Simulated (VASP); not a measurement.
# Ca3B5 (P-62m) in VASP: single point with PBE

Aim: the single point of Ca3B5 with PBE.

Everything below comes from runs of VASP 6.6.1. Logs are shortened: lines on timing, memory, paths and dates and some standing lists are left out, and cuts for length are marked.

## 1. The cell of the first run

Symmetry: P-62m, No. 189, hexagonal system. The conventional cell has a = 4.567 Å, b = 4.567 Å, c = 6.641 Å, α = 90.00°, β = 90.00°, γ = 120.00°. Within 2.9 Å of Ca (site symmetry 3m) lie 2 Ca at 2.19 to 2.27 Å and 6 B at 2.54 to 2.56 Å. Ca (site symmetry -62m) has 2 Ca at 2.19 Å and 6 B at 2.64 Å within 2.9 Å. B (site symmetry -6) has 9 B at 2.64 to 3.57 Å and 9 Ca at 2.64 to 3.43 Å within 3.6 Å. B (site symmetry m2m) has 4 B at 2.28 Å and 4 Ca at 2.54 to 2.56 Å within 3.0 Å.

The cell was generated, and may not be a known phase.

## 2. Single point, PBE

The input, INCAR:

```
ALGO = Normal ; EDIFF = 1E-6
ENCUT = 500 ; GGA = PE
GGA_COMPAT = F ; ISIF = 2
ISMEAR = 0 ; LASPH = T
LCHARG = T ; LELF = T
LREAL = F ; LVHAR = T
LWAVE = F ; NBANDS = 32
NELM = 120 ; PREC = Accurate
SIGMA = 0.1
```

The input, KPOINTS:

```
k-points
0
Gamma
  6 6 4
```

The input, POSCAR:

```
Ca3B5
1.0
    4.5667320900      0.0000000000      0.0000000000
   -2.2833660500      3.9549060000      0.0000000000
    0.0000000000      0.0000000000      6.6407204900
Ca B
3 5
Direct
    0.0000000000      0.0000000000      0.6706712200
    0.0000000000      0.0000000000      0.3293287800
    0.0000000000      0.0000000000      0.0000000000
    0.3333333300      0.6666666700      0.0000000000
    0.6666666700      0.3333333300      0.0000000000
    0.4979568900      0.0000000000      0.5000000000
    0.0000000000      0.4979568900      0.5000000000
    0.5020431100      0.5020431100      0.5000000000
```

Potentials or basis: VASP PAW PBE potentials, release 64 (Ca_sv, B).

On the command line:

```bash
$ cat potpaw_PBE.64/Ca_sv/POTCAR potpaw_PBE.64/B/POTCAR > POTCAR
$ mpirun -np 1 vasp_std > vasp.out
```

OUTCAR:

```text
EDIFF = 1E-6
   ENCUT = 500
   GGA = PE
   ISIF = 2
   ISMEAR = 0
   LASPH = T
   LREAL = F
   NELM = 120
   PREC = Accurate

 ion  position               nearest neighbor table
   1  0.000  0.000  0.671-   3 2.19   2 2.27   8 2.54   6 2.54   7 2.54   8 2.56   6 2.56   7 2.56

   2  0.000  0.000  0.329-   3 2.19   1 2.27   8 2.54   6 2.54   7 2.54   8 2.56   6 2.56   7 2.56

   3  0.000  0.000  0.000-   1 2.19   2 2.19   4 2.64   5 2.64   5 2.64   4 2.64   5 2.64   4 2.64

   4  0.333  0.667  0.000-   3 2.64   3 2.64   3 2.64
   5  0.667  0.333  0.000-   3 2.64   3 2.64   3 2.64
   6  0.498  0.000  0.500-   1 2.54   2 2.54   1 2.56   2 2.56
   7  0.000  0.498  0.500-   1 2.54   2 2.54   1 2.56   2 2.56
   8  0.502  0.502  0.500-   1 2.54   2 2.54   1 2.56   2 2.56

  LATTYP: Found a hexagonal cell.
 ALAT       =     4.5667320900
 C/A-ratio  =     1.4541515375

  Lattice vectors:

 A1 = (   4.5667320900,   0.0000000000,   0.0000000000)
 A2 = (  -2.2833660500,   3.9549060000,   0.0000000000)
 A3 = (   0.0000000000,   0.0000000000,   6.6407204900)

Analysis of symmetry for initial positions (statically):
=====================================================================
 Subroutine PRICEL returns:
 Original cell was already a primitive cell.

 Routine SETGRP: Setting up the symmetry group for a
 hexagonal supercell.

 Subroutine GETGRP returns: Found 12 space group operations
 (whereof 12 operations were pure point group operations)
 out of a pool of 24 trial point group operations.

The static configuration has the point symmetry D_3h.

Analysis of symmetry for dynamics (positions and initial velocities):
=====================================================================
 Subroutine PRICEL returns:
 Original cell was already a primitive cell.

 Routine SETGRP: Setting up the symmetry group for a
 hexagonal supercell.

 Subroutine GETGRP returns: Found 12 space group operations
 (whereof 12 operations were pure point group operations)
 out of a pool of 24 trial point group operations.

The dynamic configuration has the point symmetry D_3h.

 Subroutine INISYM returns: Found 12 space group operations
 (whereof 12 operations are pure point group operations),
 and found     1 'primitive' translations

----------------------------------------------------------------------------------------

                                     Primitive cell

  volume of cell :     119.9380

  direct lattice vectors                    reciprocal lattice vectors
     4.566732090  0.000000000  0.000000000     0.218974965  0.126425255  0.000000000
    -2.283366050  3.954906000  0.000000000     0.000000000  0.252850510  0.000000000
     0.000000000  0.000000000  6.640720490     0.000000000  0.000000000  0.150586070

  length of vectors
     4.566732090  4.566732091  6.640720490     0.252850510  0.252850510  0.150586070

  position of ions in fractional coordinates (direct lattice)
     0.000000000  0.000000000  0.670671220
     0.000000000  0.000000000  0.329328780
     0.000000000  0.000000000  0.000000000
     0.333333330  0.666666670  0.000000000
     0.666666670  0.333333330  0.000000000
     0.497956890  0.000000000  0.500000000
     1.000000000  0.497956890  0.500000000
     0.502043110  0.502043110  0.500000000

  ion indices of the primitive-cell ions
   primitive index   ion index
                 1           1
                 2           2
                 3           3
                 4           4
                 5           5
                 6           6
                 7           7
                 8           8

----------------------------------------------------------------------------------------

 KPOINTS: k-points

Automatic generation of k-mesh.
 Grid dimensions read from file:
 generate k-points for:    6    6    4

 Generating k-lattice:

  Cartesian coordinates                     Fractional coordinates (reciprocal lattice)
     0.036495828  0.021070876  0.000000000     0.166666667  0.000000000  0.000000000
     0.000000000  0.042141752  0.000000000     0.000000000  0.166666667  0.000000000
     0.000000000  0.000000000  0.037646517     0.000000000  0.000000000  0.250000000

  Length of vectors
     0.042141752  0.042141752  0.037646517

  Shift w.r.t. Gamma in fractional coordinates (k-lattice)
     0.000000000  0.000000000  0.000000000

 Subroutine IBZKPT returns following result:
 ===========================================

 Found     21 irreducible k-points:

 Following reciprocal coordinates:
            Coordinates               Weight
  0.000000  0.000000  0.000000      1.000000
  0.166667  0.000000  0.000000      6.000000
  0.333333 -0.000000  0.000000      6.000000
  0.500000 -0.000000  0.000000      3.000000
  0.166667  0.166667  0.000000      6.000000
  0.333333  0.166667  0.000000     12.000000
[... 13 lines left out ...]
  0.333333  0.166667  0.500000     12.000000
  0.333333  0.333333  0.500000      2.000000
   k-points           NKPTS =     21   k-points in BZ     NKDIM =     21   number of bands    NBANDS=     32
   number of dos      NEDOS =    301   number of ions     NIONS =      8
   total plane-waves  NPLWV =  62208
   dimension x,y,z NGX =    36 NGY =   36 NGZ =   48
   dimension x,y,z NGXF=    72 NGYF=   72 NGZF=   96
   ions per type =               3   5
   NGX,Y,Z   is equivalent  to a cutoff of  13.11, 13.11, 12.02 a.u.
   NGXF,Y,Z  is equivalent  to a cutoff of  26.21, 26.21, 24.03 a.u.
 SYSTEM =  unknown system
   PREC   = accura    normal or accurate (medium, high low for compatibility)
   ISTART =      0    job   : 0-new  1-cont  2-samecut
   ICHARG =      2    charge: 1-file 2-atom 10-const
   ISPIN  =      1    spin polarized calculation?
   LNONCOLLINEAR =      F non collinear calculations
   LSORBIT =      F    spin-orbit coupling
   LASPH  =      T    aspherical Exc in radial PAW
   ENCUT  =  500.0 eV  36.75 Ry    6.06 a.u.   8.33  8.33 12.11*2*pi/ulx,y,z
   NELM   =    120;   NELMIN=  2; NELMDL= -5     # of ELM steps
   EDIFF  = 0.1E-05   stopping-criterion for ELM
   LREAL  =      F    real-space projection
   EDIFFG = 0.1E-04   stopping-criterion for IOM
   NSW    =      0    number of steps for IOM
   IBRION =     -1    ionic relax: 0-MD 1-quasi-New 2-CG
   NFREE  =      0    steps in history (QN), initial steepest desc. (CG)
   ISIF   =      2    stress and relaxation
   ISYM   =      2    0-nonsym 1-usesym 2-fastsym
   POTIM  = 0.5000    time-step for ionic-motion
   TEBEG  =    0.0;   TEEND  =   0.0 temperature during run
   PSTRESS=    0.0 pullay stress
   NELECT =      45.0000    total number of electrons
   NUPDOWN=      -1.0000    fix difference up-down
   EMIN   =  10.00;   EMAX   =-10.00  energy-range for DOS
   EFERMI =   0.00;   METHOD = LEGACY
   ISMEAR =     0;   SIGMA  =   0.10  broadening in eV -4-tet -1-fermi 0-gaus
   EFERMI_NEDOS =   21; number of points for ismear=-14 and -15
   IALGO  =     38    algorithm
   IMIX   =      4    mixing-type and parameters
     AMIX     =   0.40;   BMIX     =  1.00
     AMIX_MAG =   1.60;   BMIX_MAG =  1.00
  volume/ion in A,a.u.               =      14.99       101.17
  Fermi-wavevector in a.u.,A,eV,Ry     =   1.180756  2.231305 18.969024  1.394184
  Thomas-Fermi vector in A             =   2.317042
   LORBIT       =      0    0 simple, 1 ext, 2 COOP (PROOUT), +10 PAW based schemes
   GGA     = PE    functional components
   LHFCALC =     F    Hartree Fock is set to
   AEXX    =    0.0000 exact exchange contribution
   IVDW    =     0    specifies the selected vdW correction
   LEPSILON=     F    determine dielectric tensor
   LRPA    =     F    only Hartree local field effects (RPA)
 non-spin polarized calculation
 Gauss-broadening in eV      SIGMA  =   0.10
  energy-cutoff  :      500.00
  volume of cell :      119.94
 maximum number of plane-waves:      3060
 NGX is ok and might be reduce to    36

 number of electron      45.0000006 magnetization

 Free energy of the ion-electron system (eV)
  ---------------------------------------------------
  ext. energy  EPLUGINS =         0.00000000
  ---------------------------------------------------
  free energy    TOTEN  =       -23.17147608 eV

  energy without entropy =      -23.14486563  energy(sigma->0) =      -23.15817085

 E-fermi :   3.8207     XC(G=0): -10.1107

 val. band max:        3.7998508582   @ k =   0.3333  -0.0000   0.0000
 cond. band min:       3.8369874298   @ k =   0.3333   0.3333   0.5000
 fundamental gap:      0.0371365716
 Fermi energy:         3.8207350758

 k-point     1 :       0.0000    0.0000    0.0000
  band No.  band energies     occupation
      1     -37.9809      2.00000
      2     -36.5745      2.00000
      3     -36.3376      2.00000
      4     -20.6227      2.00000
      5     -19.6622      2.00000
      6     -18.6091      2.00000
[... 24 lines left out ...]
     31       5.9713      0.00000
     32       6.4484      0.00000

 k-point     2 :       0.1667    0.0000    0.0000
  band No.  band energies     occupation
      1     -37.9804      2.00000
      2     -36.5742      2.00000
      3     -36.3373      2.00000
      4     -20.6219      2.00000
      5     -19.6613      2.00000
      6     -18.6223      2.00000
[... 24 lines left out ...]
     31       5.9437      0.00000
     32       6.8429      0.00000
[... 628 lines left out ...]
     31       7.2302      0.00000
     32       7.4304      0.00000

 k-point    21 :       0.3333    0.3333    0.5000
  band No.  band energies     occupation
      1     -37.8770      2.00000
      2     -36.9991      2.00000
      3     -35.9932      2.00000
      4     -21.5659      2.00000
      5     -18.5859      2.00000
      6     -18.5859      2.00000
[... 24 lines left out ...]
     31       7.2165      0.00000
     32       7.6436      0.00000

------------------------ aborting loop because EDIFF is reached ----------------------------------------

  FORCE on cell =-STRESS in cart. coord.  units (eV):
  Direction    XX          YY          ZZ          XY          YZ          ZX
  --------------------------------------------------------------------------------------
  -------------------------------------------------------------------------------------
  Total      -10.5346978    -10.5346978     33.3121821      0.0000000      0.0000000      0.0000000
  in kB     -140.7264601   -140.7264599    444.9966720      0.0000002      0.0000000      0.0000000
  external PRESSURE =      54.5145840 kB  Pullay stress =       0.0000000 kB

 VOLUME and BASIS-vectors are now :
 -----------------------------------------------------------------------------
  energy-cutoff  :      500.00
  volume of cell :      119.94
      direct lattice vectors                 reciprocal lattice vectors
     4.566732090  0.000000000  0.000000000     0.218974965  0.126425255  0.000000000
    -2.283366050  3.954906000  0.000000000     0.000000000  0.252850510  0.000000000
     0.000000000  0.000000000  6.640720490     0.000000000  0.000000000  0.150586070

 POSITION                                       TOTAL-FORCE (eV/Angst)
 -----------------------------------------------------------------------------------
      0.00000      0.00000      4.45374         0.000000      0.000000     -0.402657
      0.00000      0.00000      2.18698         0.000000      0.000000      0.402657
      0.00000      0.00000      0.00000         0.000000      0.000000      0.000000
     -0.00000      2.63660      0.00000         0.000000      0.000000      0.000000
      2.28337      1.31830      0.00000         0.000000      0.000000      0.000000
      2.27404      0.00000      3.32036         0.115985      0.000000      0.000000
     -1.13702      1.96937      3.32036        -0.057993      0.100446      0.000000
      1.14635      1.98553      3.32036        -0.057993     -0.100446      0.000000
 -----------------------------------------------------------------------------------
    total drift:                               -0.000000     -0.000000      0.000000

  FREE ENERGIE OF THE ION-ELECTRON SYSTEM (eV)
  ---------------------------------------------------
  free  energy   TOTEN  =       -23.1714760795 eV

  energy  without entropy=      -23.1448656277  energy(sigma->0) =      -23.15817085
```

It took 98 s on 1 thread of Intel Xeon 8481C, shared host; peak memory 0.26 GiB.

What came out:

- Free energy: -23.1715 eV
- Pressure: 5.5 GPa
- Largest force: 0.403 eV/Å
- Band gap on the k mesh: zero (an odd number of electrons rules out a gap without spin polarisation)

Forces on the atoms (eV/Å):
```
Ca   0.000  0.000 -0.403
Ca   0.000  0.000  0.403
Ca   0.000  0.000  0.000
B    0.000  0.000  0.000
B    0.000  0.000  0.000
B    0.116  0.000  0.000
B   -0.058  0.100  0.000
B   -0.058 -0.100  0.000
```

Stress tensor (GPa, compression positive):
```
-14.07   0.00   0.00
  0.00 -14.07   0.00
  0.00   0.00  44.50
```

Caveat: the stress differs along the axes, from -14 to 44 GPa; an odd number of electrons without spin polarisation forces a metal; a magnetic or distorted state may lie lower.

The gap in the log of VASP goes by the Fermi energy; the results here count the filled bands.